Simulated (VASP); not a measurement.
Wanted: the native input for a VASP 6.6.1 run.

* Task: single point
* Functional: PBE
* Potentials or basis: VASP PAW PBE potentials, release 64 (Li_sv, Fe, Se)
* Cutoff: 520 eV
* k mesh: 6 × 6 × 4
* Occupations: gaussian, width 0.1 eV
* Spin: collinear spin, ferromagnetic start
* Starting moments: [0.0, 0.0, 0.0, 0.0, 0.0, 0.0, 4.0, 4.0, 0.0] μB
* Dipole correction: no
* Further INCAR settings: ALGO = Normal; EDIFF = 1e-06; NBANDS = 34

The structure of Li6Fe2Se lies in POSCAR:

```
Li6Fe2Se
1.0
    6.3407233783      0.0000000000      0.0000000000
   -3.1703616891      5.4912275240      0.0000000000
    0.0000000000      0.0000000000      4.6376750967
Li Fe Se
6 2 1
Direct
    0.8126075295      0.1873924705      0.2643942608
    0.8126075295      0.6252150591      0.2643942608
    0.3747849409      0.1873924705      0.2643942608
    0.1873924705      0.8126075295      0.7356057392
    0.1873924705      0.3747849409      0.7356057392
    0.6252150591      0.8126075295      0.7356057392
    0.6666666667      0.3333333333      0.7461036153
    0.3333333333      0.6666666667      0.2538963847
    0.0000000000      0.0000000000      0.0000000000
```

The cell was generated, and may not be a known phase.

One way to write it, as run:

INCAR

```
PREC = Accurate ; ENCUT = 520
EDIFF = 1E-6 ; ISMEAR = 0
SIGMA = 0.1 ; LREAL = False
LASPH = True ; NELM = 150
ALGO = Normal ; ISIF = 2
LWAVE = False ; LCHARG = False
ISPIN = 2 ; MAGMOM = 0 0 0 0 0 0 4 4 0
LORBIT = 11 ; LMAXMIX = 4
GGA = PE ; NBANDS = 34
```

KPOINTS

```
Automatic mesh
0
Gamma
  6 6 4
```

Potentials or basis: VASP PAW PBE potentials, release 64 (Li_sv, Fe, Se).

Launch:

```bash
$ cat potpaw_PBE.64/Li_sv/POTCAR potpaw_PBE.64/Fe/POTCAR potpaw_PBE.64/Se/POTCAR > POTCAR
$ mpirun -np 1 vasp_std > vasp.out
```

Results of the run:

| Property | Result |
| --- | --- |
| Largest force | 0.032 eV/Å |
| Net moment | 5.76 μB per cell |
| Site moments | Li -0.01; Fe +3.02; Se +0.03 μB |
| Valence electrons inside the program's atomic spheres | Li 2.09; Fe 6.67; Se 3.94 |

Caveat: the run started ferromagnetic, and an antiferromagnetic order may lie lower in energy.

It took 10 min on 1 thread of AMD EPYC (Zen 3), with other jobs on the host, peak memory 0.43 GiB.
